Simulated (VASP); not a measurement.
# Te2Mo in VASP: further runs

The runs below take Te2Mo through single point, with LDA.

All numbers are computed with VASP 6.6.1; they aren't measurements. Logs are shortened: lines on timing, memory, paths and dates and some standing lists are left out, and cuts for length are marked.

### 1 The cell of the first run

The cell holds a slab with vacuum, 3 atoms: a = 3.560 Å, b = 3.560 Å, c = 17.524 Å, α = 90.00°, β = 90.00°, γ = 120.00°.

### 2 Single point, LDA (atom 3 (Mo) moved by (-0.150, +0.150) A along x and y)

INCAR

```
ALGO     = Normal         # electronic algorithm
EDIFF    = 1E-7           # SCF threshold, eV
ENCUT    = 520            # plane-wave cutoff, eV
GGA      = CA             # functional
ISIF     = 2              # what is computed and relaxed
ISMEAR   = 0              # smearing method
LASPH    = T              # aspherical terms in the spheres
LCHARG   = F              # write CHGCAR
LREAL    = F              # projectors in reciprocal space
LWAVE    = F              # write WAVECAR
NBANDS   = 20             # bands
NELM     = 100            # most SCF steps
PREC     = Accurate       # precision mode
SIGMA    = 0.05           # smearing width, eV
```

KPOINTS

```
k-points
0
Gamma
  12 12 2
```

POSCAR

```
Te2Mo
1.0
    3.5602328140      0.0000000000      0.0000000000
   -1.7801164070      3.0832520603      0.0000000000
    0.0000000000      0.0000000000     17.5240578200
Te Mo
2 1
Direct
    0.3333333333      0.6666666667      0.8978554500
    0.3333333333      0.6666666667      0.1021445500
   -0.0178071106      0.0486499310      0.0000000000
```

Potentials or basis: VASP PAW LDA potentials, release 64 (Te, Mo_sv).

Command:

```bash
$ cat potpaw_LDA.64/Te/POTCAR potpaw_LDA.64/Mo_sv/POTCAR > POTCAR
$ mpirun -np 1 vasp_std > vasp.out
```

OUTCAR:

```text
EDIFF = 1E-7
   ENCUT = 520
   GGA = CA
   ISIF = 2
   ISMEAR = 0
   LASPH = T
   LREAL = F
   NELM = 100
   PREC = Accurate

 ion  position               nearest neighbor table
   1  0.333  0.667  0.898-   3 2.62   3 2.69   3 2.88   2 3.58
   2  0.333  0.667  0.102-   3 2.62   3 2.69   3 2.88   1 3.58
   3  0.982  0.049  0.000-   1 2.62   2 2.62   1 2.69   2 2.69   1 2.88   2 2.88

  LATTYP: Found a hexagonal cell.
 ALAT       =     3.5602328140
 C/A-ratio  =     4.9221662558

  Lattice vectors:

 A1 = (   3.5602328140,   0.0000000000,   0.0000000000)
 A2 = (  -1.7801164070,   3.0832520603,   0.0000000000)
 A3 = (   0.0000000000,   0.0000000000,  17.5240578200)

Analysis of symmetry for initial positions (statically):
=====================================================================
 Subroutine PRICEL returns:
 Original cell was already a primitive cell.

 Routine SETGRP: Setting up the symmetry group for a
 hexagonal supercell.

 Subroutine GETGRP returns: Found  2 space group operations
 (whereof  2 operations were pure point group operations)
 out of a pool of 24 trial point group operations.

The static configuration has the point symmetry C_1h.

Analysis of symmetry for dynamics (positions and initial velocities):
=====================================================================
 Subroutine PRICEL returns:
 Original cell was already a primitive cell.

 Routine SETGRP: Setting up the symmetry group for a
 hexagonal supercell.

 Subroutine GETGRP returns: Found  2 space group operations
 (whereof  2 operations were pure point group operations)
 out of a pool of 24 trial point group operations.

The dynamic configuration has the point symmetry C_1h.

 Subroutine INISYM returns: Found  2 space group operations
 (whereof  2 operations are pure point group operations),
 and found     1 'primitive' translations

----------------------------------------------------------------------------------------

                                     Primitive cell

  volume of cell :     192.3633

  direct lattice vectors                    reciprocal lattice vectors
     3.560232814  0.000000000  0.000000000     0.280880508  0.162166437  0.000000000
    -1.780116407  3.083252060  0.000000000     0.000000000  0.324332873  0.000000000
     0.000000000  0.000000000 17.524057820     0.000000000  0.000000000  0.057064409

  length of vectors
     3.560232814  3.560232814 17.524057820     0.324332873  0.324332873  0.057064409

  position of ions in fractional coordinates (direct lattice)
     0.333333333  0.666666667  0.897855450
     0.333333333  0.666666667  0.102144550
     0.982192889  0.048649931  0.000000000

  ion indices of the primitive-cell ions
   primitive index   ion index
                 1           1
                 2           2
                 3           3

----------------------------------------------------------------------------------------

 KPOINTS: k-points

Automatic generation of k-mesh.
 Grid dimensions read from file:
 generate k-points for:   12   12    2

 Generating k-lattice:

  Cartesian coordinates                     Fractional coordinates (reciprocal lattice)
     0.023406709  0.013513870  0.000000000     0.083333333  0.000000000  0.000000000
     0.000000000  0.027027739  0.000000000     0.000000000  0.083333333  0.000000000
     0.000000000  0.000000000  0.028532204     0.000000000  0.000000000  0.500000000

  Length of vectors
     0.027027739  0.027027739  0.028532204

  Shift w.r.t. Gamma in fractional coordinates (k-lattice)
     0.000000000  0.000000000  0.000000000

 Subroutine IBZKPT returns following result:
 ===========================================

 Found    148 irreducible k-points:

 Following reciprocal coordinates:
            Coordinates               Weight
  0.000000  0.000000  0.000000      1.000000
  0.083333  0.000000  0.000000      2.000000
  0.000000  0.083333  0.000000      2.000000
 -0.083333  0.083333  0.000000      2.000000
  0.166667  0.000000  0.000000      2.000000
  0.000000  0.166667  0.000000      2.000000
[... 16 lines left out ...]
  0.166667  0.083333  0.000000      2.000000
 -0.083333  0.250000  0.000000      2.000000
 [... further k-points ...]
   k-points           NKPTS =    148   k-points in BZ     NKDIM =    148   number of bands    NBANDS=     20
   number of dos      NEDOS =    301   number of ions     NIONS =      3
   total plane-waves  NPLWV = 109760
   dimension x,y,z NGX =    28 NGY =   28 NGZ =  140
   dimension x,y,z NGXF=    56 NGYF=   56 NGZF=  280
   ions per type =               2   1
   NGX,Y,Z   is equivalent  to a cutoff of  13.07, 13.07, 13.28 a.u.
   NGXF,Y,Z  is equivalent  to a cutoff of  26.15, 26.15, 26.56 a.u.
 SYSTEM =  unknown system
   PREC   = accura    normal or accurate (medium, high low for compatibility)
   ISTART =      0    job   : 0-new  1-cont  2-samecut
   ICHARG =      2    charge: 1-file 2-atom 10-const
   ISPIN  =      1    spin polarized calculation?
   LNONCOLLINEAR =      F non collinear calculations
   LSORBIT =      F    spin-orbit coupling
   LASPH  =      T    aspherical Exc in radial PAW
   ENCUT  =  520.0 eV  38.22 Ry    6.18 a.u.   6.62  6.62 32.58*2*pi/ulx,y,z
   NELM   =    100;   NELMIN=  2; NELMDL= -5     # of ELM steps
   EDIFF  = 0.1E-06   stopping-criterion for ELM
   LREAL  =      F    real-space projection
   EDIFFG = 0.1E-05   stopping-criterion for IOM
   NSW    =      0    number of steps for IOM
   IBRION =     -1    ionic relax: 0-MD 1-quasi-New 2-CG
   NFREE  =      0    steps in history (QN), initial steepest desc. (CG)
   ISIF   =      2    stress and relaxation
   ISYM   =      2    0-nonsym 1-usesym 2-fastsym
   POTIM  = 0.5000    time-step for ionic-motion
   TEBEG  =    0.0;   TEEND  =   0.0 temperature during run
   PSTRESS=    0.0 pullay stress
   NELECT =      26.0000    total number of electrons
   NUPDOWN=      -1.0000    fix difference up-down
   EMIN   =  10.00;   EMAX   =-10.00  energy-range for DOS
   EFERMI =   0.00;   METHOD = LEGACY
   ISMEAR =     0;   SIGMA  =   0.05  broadening in eV -4-tet -1-fermi 0-gaus
   EFERMI_NEDOS =   21; number of points for ismear=-14 and -15
   IALGO  =     38    algorithm
   IMIX   =      4    mixing-type and parameters
     AMIX     =   0.40;   BMIX     =  1.00
     AMIX_MAG =   1.60;   BMIX_MAG =  1.00
  volume/ion in A,a.u.               =      64.12       432.71
  Fermi-wavevector in a.u.,A,eV,Ry     =   0.840153  1.587660  9.603777  0.705858
  Thomas-Fermi vector in A             =   1.954489
   LORBIT       =      0    0 simple, 1 ext, 2 COOP (PROOUT), +10 PAW based schemes
   GGA     = CA    functional components
   LHFCALC =     F    Hartree Fock is set to
   AEXX    =    0.0000 exact exchange contribution
   IVDW    =     0    specifies the selected vdW correction
   LEPSILON=     F    determine dielectric tensor
   LRPA    =     F    only Hartree local field effects (RPA)
 non-spin polarized calculation
 Gauss-broadening in eV      SIGMA  =   0.05
  energy-cutoff  :      520.00
  volume of cell :      192.36
 maximum number of plane-waves:      5262
   NGX = 13   NGY = 13   NGZ = 65

 number of electron      26.0000001 magnetization

 Free energy of the ion-electron system (eV)
  ---------------------------------------------------
  ext. energy  EPLUGINS =         0.00000000
  ---------------------------------------------------
  free energy    TOTEN  =       -20.12189909 eV

  energy without entropy =      -20.12189909  energy(sigma->0) =      -20.12189909

 E-fermi :   0.2258     XC(G=0):  -4.8259

 val. band max:        0.0080738781   @ k =   0.5000   0.0000   0.0000
 cond. band min:       0.9486888228   @ k =   0.3333   0.3333   0.0000
 fundamental gap:      0.9406149447
 Fermi energy:         0.2258475496

 k-point     1 :       0.0000    0.0000    0.0000
  band No.  band energies     occupation
      1     -60.4082      2.00000
      2     -34.7682      2.00000
      3     -34.6727      2.00000
      4     -34.6030      2.00000
      5     -12.6848      2.00000
      6     -11.7006      2.00000
[... 12 lines left out ...]
     19       4.7638      0.00000
     20       5.6222      0.00000

 k-point     2 :       0.0833    0.0000    0.0000
  band No.  band energies     occupation
      1     -60.4076      2.00000
      2     -34.7663      2.00000
      3     -34.6793      2.00000
      4     -34.6064      2.00000
      5     -12.5904      2.00000
      6     -11.6397      2.00000
[... 12 lines left out ...]
     19       4.8845      0.00000
     20       5.8027      0.00000

 k-point     3 :       0.0000    0.0833    0.0000
  band No.  band energies     occupation
      1     -60.4076      2.00000
      2     -34.7663      2.00000
      3     -34.6801      2.00000
      4     -34.6057      2.00000
      5     -12.5894      2.00000
      6     -11.6414      2.00000
[... 12 lines left out ...]
     19       4.8864      0.00000
     20       5.7970      0.00000

 k-point     4 :      -0.0833    0.0833    0.0000
  band No.  band energies     occupation
      1     -60.4076      2.00000
      2     -34.7666      2.00000
      3     -34.6746      2.00000
      4     -34.6105      2.00000
      5     -12.5951      2.00000
      6     -11.6329      2.00000
[... 12 lines left out ...]
     19       4.8740      0.00000
     20       5.7964      0.00000

 k-point     5 :       0.1667    0.0000    0.0000
  band No.  band energies     occupation
      1     -60.4060      2.00000
      2     -34.7612      2.00000
      3     -34.6980      2.00000
      4     -34.6148      2.00000
      5     -12.3166      2.00000
      6     -11.4638      2.00000
[... 12 lines left out ...]
     19       5.2219      0.00000
     20       6.1208      0.00000
[... 353 lines left out ...]
      6     -11.5112      2.00000
[... 12 lines left out ...]
     19       5.1005      0.00000
     20       6.0383      0.00000

 k-point    22 :      -0.1667    0.0833    0.0000
  band No.  band energies     occupation
      1     -60.4066      2.00000
      2     -34.7635      2.00000
      3     -34.6825      2.00000
      4     -34.6205      2.00000
      5     -12.4164      2.00000
      6     -11.5061      2.00000
[... 12 lines left out ...]
     19       5.0911      0.00000
     20       6.0402      0.00000

 k-point    23 :       0.1667    0.0833    0.0000
  band No.  band energies     occupation
      1     -60.4045      2.00000
      2     -34.7563      2.00000
      3     -34.7210      2.00000
      4     -34.6165      2.00000
      5     -12.0474      2.00000
      6     -11.3150      2.00000
[... 12 lines left out ...]
     19       5.5772      0.00000
     20       6.4296      0.00000

 k-point    24 :      -0.0833    0.2500    0.0000
  band No.  band energies     occupation
      1     -60.4046      2.00000
      2     -34.7572      2.00000
      3     -34.7088      2.00000
      4     -34.6268      2.00000
      5     -12.0641      2.00000
      6     -11.2901      2.00000
[... 12 lines left out ...]
     19       5.5266      0.00000
     20       6.4312      0.00000

 [... further k-points ...]
[... 5 lines left out ...]
  --------------------------------------------------------------------------------------
  -------------------------------------------------------------------------------------
  Total       -2.9441090     -1.0594277     -0.1709366      0.9879732      0.0000000      0.0000000
  in kB      -24.5212360     -8.8238840     -1.4237164      8.2287459      0.0000000      0.0000000
  external PRESSURE =     -11.5896122 kB  Pullay stress =       0.0000000 kB

 VOLUME and BASIS-vectors are now :
 -----------------------------------------------------------------------------
  energy-cutoff  :      520.00
  volume of cell :      192.36
      direct lattice vectors                 reciprocal lattice vectors
     3.560232814  0.000000000  0.000000000     0.280880508  0.162166437  0.000000000
    -1.780116407  3.083252060  0.000000000     0.000000000  0.324332873  0.000000000
     0.000000000  0.000000000 17.524057820     0.000000000  0.000000000  0.057064409

 POSITION                                       TOTAL-FORCE (eV/Angst)
 -----------------------------------------------------------------------------------
     -0.00000      2.05550     15.73407        -0.883626      0.990233      0.044205
     -0.00000      2.05550      1.78999        -0.883626      0.990233     -0.044205
      3.41023      0.15000      0.00000         1.767252     -1.980467      0.000000
 -----------------------------------------------------------------------------------
    total drift:                                0.000099     -0.000153      0.000000

  FREE ENERGIE OF THE ION-ELECTRON SYSTEM (eV)
  ---------------------------------------------------
  free  energy   TOTEN  =       -20.1218990852 eV

  energy  without entropy=      -20.1218990852  energy(sigma->0) =      -20.12189909
```

Wall time 16 min (1 thread of Intel Xeon 8481C, shared host); peak memory 0.67 GiB.

What came out:

```
Free energy            : -20.1219 eV
Largest force          : 2.654 eV/Å
Band gap on the k mesh : 0.94 eV (least direct gap 1.03 eV)
```

Forces in eV/Å, atoms in the order of the input:
```
Te  -0.884  0.990  0.044
Te  -0.884  0.990 -0.044
Mo   1.767 -1.980  0.000
```

Caveat: the cell differs from its parent crystal (atom 3 (Mo) moved by (-0.150, +0.150) A along x and y); there is no dipole correction, which matters where the two faces differ; spin-orbit coupling is left out, which moves the levels of the heavy elements.

(Part 1 of 2 ends here.)
